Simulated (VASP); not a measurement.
# BeGa3 in VASP: further runs, part 2 of 2

VASP 6.6.1. Earlier steps stand in the parts before.

### 4 Single point, PBE

This run uses another cell than the first one, of 14.41 Å³/atom.

INCAR

```
SYSTEM = BeGa3
PREC     = Accurate       ! precision mode
ENCUT    = 520            ! plane-wave cutoff, eV
EDIFF    = 1E-6           ! SCF threshold, eV
ISMEAR   = 0              ! smearing method
SIGMA    = 0.1            ! smearing width, eV
LREAL    = .False.        ! projectors in reciprocal space
LASPH    = .True.         ! aspherical terms in the spheres
NELM     = 60             ! most SCF steps
ALGO     = Normal         ! electronic algorithm
ISIF     = 2              ! what is computed and relaxed
LWAVE    = .False.        ! write WAVECAR
LCHARG   = .True.         ! write CHGCAR
GGA      = PE             ! functional
LELF     = .True.         ! ELF
LVHAR    = .True.       
NBANDS   = 28             ! bands
```

KPOINTS

```
Automatic mesh
0
Gamma
  6 6 6
  0 0 0
```

POSCAR

```
BeGa3
1.0
    3.8764716015      0.0000000000      0.0000000000
    0.0000000000      3.8764716015      0.0000000000
    0.0000000000      0.0000000000      3.8366268840
Be Ga
1 3
Direct
    0.0000000000      0.0000000000      0.0000000000
    0.0000000000      0.5000000000      0.5000000000
    0.5000000000      0.0000000000      0.5000000000
    0.5000000000      0.5000000000      0.0000000000
```

Potentials or basis: VASP PAW PBE potentials, release 64 (Be, Ga_d).

On the command line:

```
$ cat potpaw_PBE.64/Be/POTCAR potpaw_PBE.64/Ga_d/POTCAR > POTCAR
$ mpirun -np 1 vasp_std > vasp.out
```

OUTCAR:

```text
SYSTEM = BeGa3
   PREC = Accurate
   ENCUT = 520
   EDIFF = 1E-6
   ISMEAR = 0
   LREAL = .False.
   LASPH = .True.
   NELM = 60
   ISIF = 2
   GGA = PE

 ion  position               nearest neighbor table
   1  0.000  0.000  0.000-
   2  0.000  0.500  0.500-   4 2.73   4 2.73   4 2.73   4 2.73   3 2.74   3 2.74   3 2.74   3 2.74

   3  0.500  0.000  0.500-   4 2.73   4 2.73   4 2.73   4 2.73   2 2.74   2 2.74   2 2.74   2 2.74

   4  0.500  0.500  0.000-   2 2.73   3 2.73   2 2.73   3 2.73   3 2.73   3 2.73   2 2.73   2 2.73

  LATTYP: Found a simple tetragonal cell.
 ALAT       =     3.8764716015
 C/A-ratio  =     0.9897213957

  Lattice vectors:

 A1 = (   3.8764716015,   0.0000000000,   0.0000000000)
 A2 = (   0.0000000000,   3.8764716015,   0.0000000000)
 A3 = (   0.0000000000,   0.0000000000,   3.8366268840)

Analysis of symmetry for initial positions (statically):
=====================================================================
 Subroutine PRICEL returns:
 Original cell was already a primitive cell.

 Routine SETGRP: Setting up the symmetry group for a
 simple tetragonal supercell.

 Subroutine GETGRP returns: Found 16 space group operations
 (whereof 16 operations were pure point group operations)
 out of a pool of 16 trial point group operations.

The static configuration has the point symmetry D_4h.

Analysis of symmetry for dynamics (positions and initial velocities):
=====================================================================
 Subroutine PRICEL returns:
 Original cell was already a primitive cell.

 Routine SETGRP: Setting up the symmetry group for a
 simple tetragonal supercell.

 Subroutine GETGRP returns: Found 16 space group operations
 (whereof 16 operations were pure point group operations)
 out of a pool of 16 trial point group operations.

The dynamic configuration has the point symmetry D_4h.

 Subroutine INISYM returns: Found 16 space group operations
 (whereof 16 operations are pure point group operations),
 and found     1 'primitive' translations

----------------------------------------------------------------------------------------

                                     Primitive cell

  volume of cell :      57.6531

  direct lattice vectors                    reciprocal lattice vectors
     3.876471602  0.000000000  0.000000000     0.257966549  0.000000000  0.000000000
     0.000000000  3.876471602  0.000000000     0.000000000  0.257966549  0.000000000
     0.000000000  0.000000000  3.836626884     0.000000000  0.000000000  0.260645622

  length of vectors
     3.876471602  3.876471602  3.836626884     0.257966549  0.257966549  0.260645622

  position of ions in fractional coordinates (direct lattice)
     0.000000000  0.000000000  0.000000000
     0.000000000  0.500000000  0.500000000
     0.500000000  0.000000000  0.500000000
     0.500000000  0.500000000  0.000000000

  ion indices of the primitive-cell ions
   primitive index   ion index
                 1           1
                 2           2
                 3           3
                 4           4

----------------------------------------------------------------------------------------

 KPOINTS: Automatic mesh

Automatic generation of k-mesh.
 Grid dimensions read from file:
 generate k-points for:    6    6    6

 Generating k-lattice:

  Cartesian coordinates                     Fractional coordinates (reciprocal lattice)
     0.042994425  0.000000000  0.000000000     0.166666667  0.000000000  0.000000000
     0.000000000  0.042994425  0.000000000     0.000000000  0.166666667  0.000000000
     0.000000000  0.000000000  0.043440937     0.000000000  0.000000000  0.166666667

  Length of vectors
     0.042994425  0.042994425  0.043440937

  Shift w.r.t. Gamma in fractional coordinates (k-lattice)
     0.000000000  0.000000000  0.000000000

 Subroutine IBZKPT returns following result:
 ===========================================

 Found     40 irreducible k-points:

 Following reciprocal coordinates:
            Coordinates               Weight
  0.000000  0.000000  0.000000      1.000000
  0.166667  0.000000  0.000000      4.000000
  0.333333  0.000000  0.000000      4.000000
  0.500000  0.000000  0.000000      2.000000
  0.166667  0.166667  0.000000      4.000000
  0.333333  0.166667  0.000000      8.000000
[... 16 lines left out ...]
  0.333333  0.000000  0.333333      8.000000
  0.500000  0.000000  0.333333      4.000000
 [... further k-points ...]
   k-points           NKPTS =     40   k-points in BZ     NKDIM =     40   number of bands    NBANDS=     28
   number of dos      NEDOS =    301   number of ions     NIONS =      4
   total plane-waves  NPLWV =  27000
   dimension x,y,z NGX =    30 NGY =   30 NGZ =   30
   dimension x,y,z NGXF=    60 NGYF=   60 NGZF=   60
   ions per type =               1   3
   NGX,Y,Z   is equivalent  to a cutoff of  12.87, 12.87, 13.00 a.u.
   NGXF,Y,Z  is equivalent  to a cutoff of  25.73, 25.73, 26.00 a.u.
 SYSTEM =  BeGa3
   PREC   = accura    normal or accurate (medium, high low for compatibility)
   ISTART =      0    job   : 0-new  1-cont  2-samecut
   ICHARG =      2    charge: 1-file 2-atom 10-const
   ISPIN  =      1    spin polarized calculation?
   LNONCOLLINEAR =      F non collinear calculations
   LSORBIT =      F    spin-orbit coupling
   LASPH  =      T    aspherical Exc in radial PAW
   ENCUT  =  520.0 eV  38.22 Ry    6.18 a.u.   7.21  7.21  7.13*2*pi/ulx,y,z
   NELM   =     60;   NELMIN=  2; NELMDL= -5     # of ELM steps
   EDIFF  = 0.1E-05   stopping-criterion for ELM
   LREAL  =      F    real-space projection
   EDIFFG = 0.1E-04   stopping-criterion for IOM
   NSW    =      0    number of steps for IOM
   IBRION =     -1    ionic relax: 0-MD 1-quasi-New 2-CG
   NFREE  =      0    steps in history (QN), initial steepest desc. (CG)
   ISIF   =      2    stress and relaxation
   ISYM   =      2    0-nonsym 1-usesym 2-fastsym
   POTIM  = 0.5000    time-step for ionic-motion
   TEBEG  =    0.0;   TEEND  =   0.0 temperature during run
   PSTRESS=    0.0 pullay stress
   NELECT =      41.0000    total number of electrons
   NUPDOWN=      -1.0000    fix difference up-down
   EMIN   =  10.00;   EMAX   =-10.00  energy-range for DOS
   EFERMI =   0.00;   METHOD = LEGACY
   ISMEAR =     0;   SIGMA  =   0.10  broadening in eV -4-tet -1-fermi 0-gaus
   EFERMI_NEDOS =   21; number of points for ismear=-14 and -15
   IALGO  =     38    algorithm
   IMIX   =      4    mixing-type and parameters
     AMIX     =   0.40;   BMIX     =  1.00
     AMIX_MAG =   1.60;   BMIX_MAG =  1.00
  volume/ion in A,a.u.               =      14.41        97.27
  Fermi-wavevector in a.u.,A,eV,Ry     =   1.461263  2.761388 29.052396  2.135291
  Thomas-Fermi vector in A             =   2.577616
   LORBIT       =      0    0 simple, 1 ext, 2 COOP (PROOUT), +10 PAW based schemes
   GGA     = PE    functional components
   LHFCALC =     F    Hartree Fock is set to
   AEXX    =    0.0000 exact exchange contribution
   IVDW    =     0    specifies the selected vdW correction
   LEPSILON=     F    determine dielectric tensor
   LRPA    =     F    only Hartree local field effects (RPA)
 non-spin polarized calculation
 Gauss-broadening in eV      SIGMA  =   0.10
  energy-cutoff  :      520.00
  volume of cell :       57.65
 maximum number of plane-waves:      1572
 NGX is ok and might be reduce to    30

 number of electron      40.9999985 magnetization

 Free energy of the ion-electron system (eV)
  ---------------------------------------------------
  ext. energy  EPLUGINS =         0.00000000
  ---------------------------------------------------
  free energy    TOTEN  =       -11.24050468 eV

  energy without entropy =      -11.23142068  energy(sigma->0) =      -11.23596268

 E-fermi :   7.0388     XC(G=0): -11.5549

 val. band max:        7.0336624368   @ k =   0.0000   0.0000   0.5000
 cond. band min:       7.0448070245   @ k =   0.1667   0.0000   0.5000
 fundamental gap:      0.0111445876
 Fermi energy:         7.0388059577

 k-point     1 :       0.0000    0.0000    0.0000
  band No.  band energies     occupation
      1      -8.4222      2.00000
      2      -8.3529      2.00000
      3      -8.3529      2.00000
      4      -8.3425      2.00000
      5      -8.1748      2.00000
      6      -8.1665      2.00000
[... 733 lines left out ...]
     27      12.4776      0.00000
     28      15.1472      0.00000

 [... further k-points ...]

------------------------ aborting loop because EDIFF is reached ----------------------------------------

  FORCE on cell =-STRESS in cart. coord.  units (eV):
  Direction    XX          YY          ZZ          XY          YZ          ZX
  --------------------------------------------------------------------------------------
  -------------------------------------------------------------------------------------
  Total        2.5503558      2.5503558      2.8406422      0.0000000      0.0000000     -0.0000000
  in kB       70.8742657     70.8742657     78.9413129      0.0000000      0.0000000     -0.0000000
  external PRESSURE =      73.5632814 kB  Pullay stress =       0.0000000 kB

 VOLUME and BASIS-vectors are now :
 -----------------------------------------------------------------------------
  energy-cutoff  :      520.00
  volume of cell :       57.65
      direct lattice vectors                 reciprocal lattice vectors
     3.876471602  0.000000000  0.000000000     0.257966549  0.000000000  0.000000000
     0.000000000  3.876471602  0.000000000     0.000000000  0.257966549  0.000000000
     0.000000000  0.000000000  3.836626884     0.000000000  0.000000000  0.260645622

 POSITION                                       TOTAL-FORCE (eV/Angst)
 -----------------------------------------------------------------------------------
      0.00000      0.00000      0.00000         0.000000      0.000000      0.000000
      0.00000      1.93824      1.91831         0.000000      0.000000      0.000000
      1.93824      0.00000      1.91831         0.000000      0.000000      0.000000
      1.93824      1.93824      0.00000         0.000000      0.000000      0.000000
 -----------------------------------------------------------------------------------
    total drift:                                0.000000      0.000000     -0.000000

  FREE ENERGIE OF THE ION-ELECTRON SYSTEM (eV)
  ---------------------------------------------------
  free  energy   TOTEN  =       -11.2405046766 eV

  energy  without entropy=      -11.2314206811  energy(sigma->0) =      -11.23596268
```

Run time: 25 s. Hardware: 1 thread of Intel Xeon 6975P-C (Granite Rapids), shared host; peak memory 0.19 GiB.

What came out:

```yaml
Free_energy: -11.2405 eV
Pressure: 7.4 GPa
Band_gap_on_the_k_mesh: zero (an odd number of electrons rules out a gap without spin polarisation)
```

Stress tensor (GPa, compression positive):
```
7.09 0.00 0.00
0.00 7.09 0.00
0.00 0.00 7.89
```

Caveat: the cell stands under pressure.

### 5 Overview

| task | cell | k mesh | cutoff (eV) | gap on the mesh (eV) | pressure (GPa) |
| --- | --- | --- | --- | --- | --- |
| single point | a = 4.020 Å, 4 atoms | 4 × 4 × 4 | 520 | none | 0.2 |
| relaxation of cell and atoms | relaxed from a = 3.892 Å, 4 atoms | 4 × 4 × 4 | 600 | none | -0.1 |
| single point | a = 3.876, b = 3.876, c = 3.837 Å, 4 atoms | 6 × 6 × 6 | 520 | none | 7.4 |

Alike in all rows: level PBE; potentials or basis VASP PAW PBE potentials, release 64 (Be, Ga_d); no spin polarisation; smearing gaussian 0.1 eV.

Caveats: some runs use coarse meshes; the cell stands under pressure (at least some runs).

Total energies depend on the potentials used, so only differences within one code and one set of settings carry meaning.

The gap in the log of VASP goes by the Fermi energy; the results here count the filled bands.